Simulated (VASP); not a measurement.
# Si2MoN4 in VASP: single point with PBE+D3(BJ)

Aim: the single point of Si2MoN4 with PBE+D3(BJ).

All numbers are computed with VASP 6.6.1; they aren't measurements. Logs are shortened: lines on timing, memory, paths and dates and some standing lists are left out, and cuts for length are marked.

**1. The cell of the first run**

The cell holds a sheet with vacuum, 7 atoms: a = 2.894 Å, b = 2.894 Å, c = 37.800 Å, α = 90.00°, β = 90.00°, γ = 120.00°.

**2. Single point, PBE+D3(BJ)**

File INCAR:

```
SYSTEM = Si2MoN4
  PREC = Accurate
  ENCUT = 520
  EDIFF = 1E-6
  ISMEAR = 0
  SIGMA = 0.03
  LREAL = .FALSE.
  LASPH = .TRUE.
  NELM = 120
  ALGO = Normal
  ISIF = 2
  LWAVE = .FALSE.
  LCHARG = .FALSE.
  LDIPOL = .TRUE.
  IDIPOL = 3
  DIPOL = 0.5 0.5 0.278
  GGA = PE
  IVDW = 12
  NBANDS = 30
  GGA_COMPAT = .FALSE.
  NELMDL = -8
```

File KPOINTS:

```
Automatic mesh
0
G
  18 18 1
  0 0 0
```

File POSCAR:

```
Si2MoN4
1.0
    2.8939870048      0.0000000000      0.0000000000
   -1.4469935024      2.5062662644      0.0000000000
    0.0000000000      0.0000000000     37.8000000028
N Si Mo
4 2 1
Direct
    0.3333333333      0.6666666667      0.1853471025
    0.6666666667      0.3333333333      0.2448895084
    0.6666666667      0.3333333333      0.3106660471
    0.3333333333      0.6666666667      0.3702084530
    0.6666666667      0.3333333333      0.1988565552
    0.6666666667      0.3333333333      0.3566990003
    0.0000000000      0.0000000000      0.2777777778
```

Potentials or basis: VASP PAW PBE potentials, release 64 (N, Si, Mo_sv).

On the command line:

```
> cat potpaw_PBE.64/N/POTCAR potpaw_PBE.64/Si/POTCAR potpaw_PBE.64/Mo_sv/POTCAR > POTCAR
> mpirun -np 1 vasp_std > vasp.out
```

OUTCAR:

```text
SYSTEM = Si2MoN4
   PREC = Accurate
   ENCUT = 520
   EDIFF = 1E-6
   ISMEAR = 0
   LREAL = .FALSE.
   LASPH = .TRUE.
   NELM = 120
   ISIF = 2
   GGA = PE
   IVDW = 12
   NELMDL = -8
 IVDW          = 12

 ion  position               nearest neighbor table
   1  0.333  0.667  0.185-   5 1.75   5 1.75   5 1.75
   2  0.667  0.333  0.245-   5 1.74   7 2.08   7 2.08   7 2.08
   3  0.667  0.333  0.311-   6 1.74   7 2.08   7 2.08   7 2.08
   4  0.333  0.667  0.370-   6 1.75   6 1.75   6 1.75
   5  0.667  0.333  0.199-   2 1.74   1 1.75   1 1.75   1 1.75
   6  0.667  0.333  0.357-   3 1.74   4 1.75   4 1.75   4 1.75
   7  0.000  0.000  0.278-   3 2.08   3 2.08   3 2.08   2 2.08   2 2.08   2 2.08

  LATTYP: Found a hexagonal cell.
 ALAT       =     2.8939870048
 C/A-ratio  =    13.0615652178

  Lattice vectors:

 A1 = (   2.8939870048,   0.0000000000,   0.0000000000)
 A2 = (  -1.4469935024,   2.5062662644,   0.0000000000)
 A3 = (   0.0000000000,   0.0000000000,  37.8000000028)

Analysis of symmetry for initial positions (statically):
=====================================================================
 Subroutine PRICEL returns:
 Original cell was already a primitive cell.

 Routine SETGRP: Setting up the symmetry group for a
 hexagonal supercell.

 Subroutine GETGRP returns: Found 12 space group operations
 (whereof  6 operations were pure point group operations)
 out of a pool of 24 trial point group operations.

The static configuration has the point symmetry C_3v.
 The point group associated with its full space group is D_3h.

Analysis of symmetry for dynamics (positions and initial velocities):
=====================================================================
 Subroutine PRICEL returns:
 Original cell was already a primitive cell.

 Routine SETGRP: Setting up the symmetry group for a
 hexagonal supercell.

 Subroutine GETGRP returns: Found 12 space group operations
 (whereof  6 operations were pure point group operations)
 out of a pool of 24 trial point group operations.

The dynamic configuration has the point symmetry C_3v.
 The point group associated with its full space group is D_3h.

 Subroutine INISYM returns: Found 12 space group operations
 (whereof  6 operations are pure point group operations),
 and found     1 'primitive' translations

----------------------------------------------------------------------------------------

                                     Primitive cell

  volume of cell :     274.1673

  direct lattice vectors                    reciprocal lattice vectors
     2.893987005  0.000000000  0.000000000     0.345544053  0.199499952  0.000000000
    -1.446993502  2.506266264  0.000000000     0.000000000  0.398999904  0.000000000
     0.000000000  0.000000000 37.800000003     0.000000000  0.000000000  0.026455026

  length of vectors
     2.893987005  2.893987005 37.800000003     0.398999904  0.398999904  0.026455026

  position of ions in fractional coordinates (direct lattice)
     0.333333333  0.666666667  0.185347103
     0.666666667  0.333333333  0.244889508
     0.666666667  0.333333333  0.310666047
     0.333333333  0.666666667  0.370208453
     0.666666667  0.333333333  0.198856555
     0.666666667  0.333333333  0.356699000
     0.000000000  0.000000000  0.277777778

  ion indices of the primitive-cell ions
   primitive index   ion index
                 1           1
                 2           2
                 3           3
                 4           4
                 5           5
                 6           6
                 7           7

----------------------------------------------------------------------------------------

 KPOINTS: Automatic mesh

Automatic generation of k-mesh.
 Grid dimensions read from file:
 generate k-points for:   18   18    1

 Generating k-lattice:

  Cartesian coordinates                     Fractional coordinates (reciprocal lattice)
     0.019196892  0.011083331  0.000000000     0.055555556  0.000000000  0.000000000
     0.000000000  0.022166661  0.000000000     0.000000000  0.055555556  0.000000000
     0.000000000  0.000000000  0.026455026     0.000000000  0.000000000  1.000000000

  Length of vectors
     0.022166661  0.022166661  0.026455026

  Shift w.r.t. Gamma in fractional coordinates (k-lattice)
     0.000000000  0.000000000  0.000000000

 Subroutine IBZKPT returns following result:
 ===========================================

 Found     37 irreducible k-points:

 Following reciprocal coordinates:
            Coordinates               Weight
  0.000000  0.000000  0.000000      1.000000
  0.055556  0.000000  0.000000      6.000000
  0.111111  0.000000  0.000000      6.000000
  0.166667  0.000000  0.000000      6.000000
  0.222222  0.000000  0.000000      6.000000
  0.277778  0.000000  0.000000      6.000000
[... 16 lines left out ...]
  0.333333  0.111111  0.000000     12.000000
  0.388889  0.111111  0.000000     12.000000
 [... further k-points ...]
   k-points           NKPTS =     37   k-points in BZ     NKDIM =     37   number of bands    NBANDS=     30
   number of dos      NEDOS =    301   number of ions     NIONS =      7
   total plane-waves  NPLWV = 165888
   dimension x,y,z NGX =    24 NGY =   24 NGZ =  288
   dimension x,y,z NGXF=    48 NGYF=   48 NGZF=  576
   ions per type =               4   2   1
   NGX,Y,Z   is equivalent  to a cutoff of  13.79, 13.79, 12.67 a.u.
   NGXF,Y,Z  is equivalent  to a cutoff of  27.57, 27.57, 25.33 a.u.
 SYSTEM =  Si2MoN4
   PREC   = accura    normal or accurate (medium, high low for compatibility)
   ISTART =      0    job   : 0-new  1-cont  2-samecut
   ICHARG =      2    charge: 1-file 2-atom 10-const
   ISPIN  =      1    spin polarized calculation?
   LNONCOLLINEAR =      F non collinear calculations
   LSORBIT =      F    spin-orbit coupling
   LASPH  =      T    aspherical Exc in radial PAW
   ENCUT  =  520.0 eV  38.22 Ry    6.18 a.u.   5.38  5.38 70.28*2*pi/ulx,y,z
   NELM   =    120;   NELMIN=  2; NELMDL= -8     # of ELM steps
   EDIFF  = 0.1E-05   stopping-criterion for ELM
   LREAL  =      F    real-space projection
   EDIFFG = 0.1E-04   stopping-criterion for IOM
   NSW    =      0    number of steps for IOM
   IBRION =     -1    ionic relax: 0-MD 1-quasi-New 2-CG
   NFREE  =      0    steps in history (QN), initial steepest desc. (CG)
   ISIF   =      2    stress and relaxation
   ISYM   =      2    0-nonsym 1-usesym 2-fastsym
   POTIM  = 0.5000    time-step for ionic-motion
   TEBEG  =    0.0;   TEEND  =   0.0 temperature during run
   PSTRESS=    0.0 pullay stress
   NELECT =      42.0000    total number of electrons
   NUPDOWN=      -1.0000    fix difference up-down
   EMIN   =  10.00;   EMAX   =-10.00  energy-range for DOS
   EFERMI =   0.00;   METHOD = LEGACY
   ISMEAR =     0;   SIGMA  =   0.03  broadening in eV -4-tet -1-fermi 0-gaus
   EFERMI_NEDOS =   21; number of points for ismear=-14 and -15
   IALGO  =     38    algorithm
   IMIX   =      4    mixing-type and parameters
     AMIX     =   0.40;   BMIX     =  1.00
     AMIX_MAG =   1.60;   BMIX_MAG =  1.00
  volume/ion in A,a.u.               =      39.17       264.31
  Fermi-wavevector in a.u.,A,eV,Ry     =   0.875964  1.655331 10.439917  0.767312
  Thomas-Fermi vector in A             =   1.995708
   LORBIT       =      0    0 simple, 1 ext, 2 COOP (PROOUT), +10 PAW based schemes
   GGA     = PE    functional components
   LHFCALC =     F    Hartree Fock is set to
   AEXX    =    0.0000 exact exchange contribution
   IVDW    =    12    specifies the selected vdW correction
   LEPSILON=     F    determine dielectric tensor
   LRPA    =     F    only Hartree local field effects (RPA)
 non-spin polarized calculation
 Gauss-broadening in eV      SIGMA  =   0.03
  energy-cutoff  :      520.00
  volume of cell :      274.17
 maximum number of plane-waves:      7497
 NGX is ok and might be reduce to    24

 number of electron      41.9999996 magnetization

 dipolmoment           0.000000      0.000000      0.000000 electrons x Angstroem

 Free energy of the ion-electron system (eV)
  ---------------------------------------------------
  ext. energy  EPLUGINS =         0.00000000
  ---------------------------------------------------
  free energy    TOTEN  =       -61.72047616 eV

  energy without entropy =      -61.72047616  energy(sigma->0) =      -61.72047616

 E-fermi :  -1.4150     XC(G=0):  -3.3264

 val. band max:       -1.7027339524   @ k =   0.0000   0.0000   0.0000
 cond. band min:       0.0819698664   @ k =   0.3333   0.3333   0.0000
 fundamental gap:      1.7847038188
 Fermi energy:        -1.4149986815

 k-point     1 :       0.0000    0.0000    0.0000
  band No.  band energies     occupation
      1     -63.0672      2.00000
      2     -37.1927      2.00000
      3     -36.7662      2.00000
      4     -36.7662      2.00000
      5     -20.5250      2.00000
      6     -20.4226      2.00000
[... 22 lines left out ...]
     29       3.5173      0.00000
     30       3.7365      0.00000

 k-point     2 :       0.0556    0.0000    0.0000
  band No.  band energies     occupation
      1     -63.0634      2.00000
      2     -37.1867      2.00000
      3     -36.7964      2.00000
      4     -36.7726      2.00000
      5     -20.4733      2.00000
      6     -20.3734      2.00000
[... 22 lines left out ...]
     29       3.6119      0.00000
     30       3.8140      0.00000

 k-point     3 :       0.1111    0.0000    0.0000
  band No.  band energies     occupation
      1     -63.0526      2.00000
      2     -37.1692      2.00000
      3     -36.8829      2.00000
      4     -36.7912      2.00000
      5     -20.3200      2.00000
      6     -20.2272      2.00000
[... 682 lines left out ...]
     29       5.8239      0.00000
     30       6.5653      0.00000

 k-point    24 :       0.3889    0.1111    0.0000
  band No.  band energies     occupation
      1     -62.9412      2.00000
      2     -37.6539      2.00000
      3     -37.0401      2.00000
      4     -36.9882      2.00000
      5     -17.9849      2.00000
      6     -17.9679      2.00000
[... 22 lines left out ...]
     29       6.0410      0.00000
     30       6.8880      0.00000

 [... further k-points ...]

------------------------ aborting loop because EDIFF is reached ----------------------------------------

 vacuum level on the upper side and lower side of the slab       (xc-potential included)        -0.007        -0.007

 Edisp (eV)   -1.85076

 E8    (eV) :    -0.7292

  FORCE on cell =-STRESS in cart. coord.  units (eV):
  Direction    XX          YY          ZZ          XY          YZ          ZX
  --------------------------------------------------------------------------------------
  -------------------------------------------------------------------------------------
  Total       0.02520     0.02520    -0.00465     0.00000     0.00000     0.00000
  in kB       0.14728     0.14728    -0.02720     0.00000     0.00000     0.00000
  external pressure =        0.09 kB  Pullay stress =        0.00 kB

 VOLUME and BASIS-vectors are now :
 -----------------------------------------------------------------------------
  energy-cutoff  :      520.00
  volume of cell :      274.17
      direct lattice vectors                 reciprocal lattice vectors
     2.893987005  0.000000000  0.000000000     0.345544053  0.199499952  0.000000000
    -1.446993502  2.506266264  0.000000000     0.000000000  0.398999904  0.000000000
     0.000000000  0.000000000 37.800000003     0.000000000  0.000000000  0.026455026

 POSITION                                       TOTAL-FORCE (eV/Angst)
 -----------------------------------------------------------------------------------
     -0.00000      1.67084      7.00612        -0.000000     -0.000000      0.014708
      1.44699      0.83542      9.25682         0.000000      0.000000     -0.038254
      1.44699      0.83542     11.74318         0.000000      0.000000      0.038254
     -0.00000      1.67084     13.99388        -0.000000      0.000000     -0.014708
      1.44699      0.83542      7.51678        -0.000000      0.000000     -0.012097
      1.44699      0.83542     13.48322        -0.000000      0.000000      0.012097
      0.00000      0.00000     10.50000        -0.000000      0.000000     -0.000000
 -----------------------------------------------------------------------------------
    total drift:                                0.000000     -0.000000      0.000010

  FREE ENERGIE OF THE ION-ELECTRON SYSTEM (eV)
  ---------------------------------------------------
  free  energy   TOTEN  =       -63.5712393426 eV

  energy  without entropy=      -63.5712393426  energy(sigma->0) =      -63.57123934

 vacuum level on the upper side and lower side of the slab         3.678         3.678
```

It took 13 min on 1 thread of Oxide Virtual Turin-like, shared host; peak memory 0.56 GiB.

What came out:

* Free energy: -63.5712 eV
* Largest force: 0.038 eV/Å
* Band gap on the k mesh: 1.78 eV (least direct gap 2.10 eV)
* Dispersion energy per atom: -0.264 eV

Forces on the atoms (eV/Å):
```
N    0.000  0.000  0.015
N    0.000  0.000 -0.038
N    0.000  0.000  0.038
N    0.000  0.000 -0.015
Si   0.000  0.000 -0.012
Si   0.000  0.000  0.012
Mo   0.000  0.000  0.000
```
